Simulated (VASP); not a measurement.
Here is a VASP 6.6.1 calculation.

The input INCAR:

```
ALGO = Normal ; EDIFF = 1E-6
ENCUT = 520 ; GGA = PE
ISIF = 2 ; ISMEAR = -1
LASPH = T ; LCHARG = F
LREAL = F ; LWAVE = F
NBANDS = 19 ; NELM = 80
PREC = Accurate ; SIGMA = 0.1
```

The input KPOINTS:

```
k-points
0
Gamma
  17 17 9
```

Contents of POSCAR:

```
Cr
1.0
    2.3589526744      0.0000000000      0.0000000000
   -1.1794763372      2.0429129423      0.0000000000
    0.0000000000      0.0000000000      4.1581638924
Cr
2
Direct
    0.3333333333      0.6666666667      0.2500000000
    0.6666666667      0.3333333333      0.7500000000
```

Potentials or basis: VASP PAW PBE potentials, release 64 (Cr_pv).

The run is started by

```sh
$ cat potpaw_PBE.64/Cr_pv/POTCAR > POTCAR
$ mpirun -np 1 vasp_std > vasp.out
```

(1) Estimate the pressure.

(2) What does it give for the band gap on the k mesh?

Results:

(1) 58.0 GPa.

(2) zero (band 12 reaches 14.12 eV, above the bottom of band 13 at 12.49 eV).

Caveat: the run has no spin polarisation.

Time and hardware: the PBE single point behind this (2 atoms in its input) took 28 s of wall time on one MPI rank of Intel Xeon 6975P-C (Granite Rapids). The host was shared, so the time is rough.
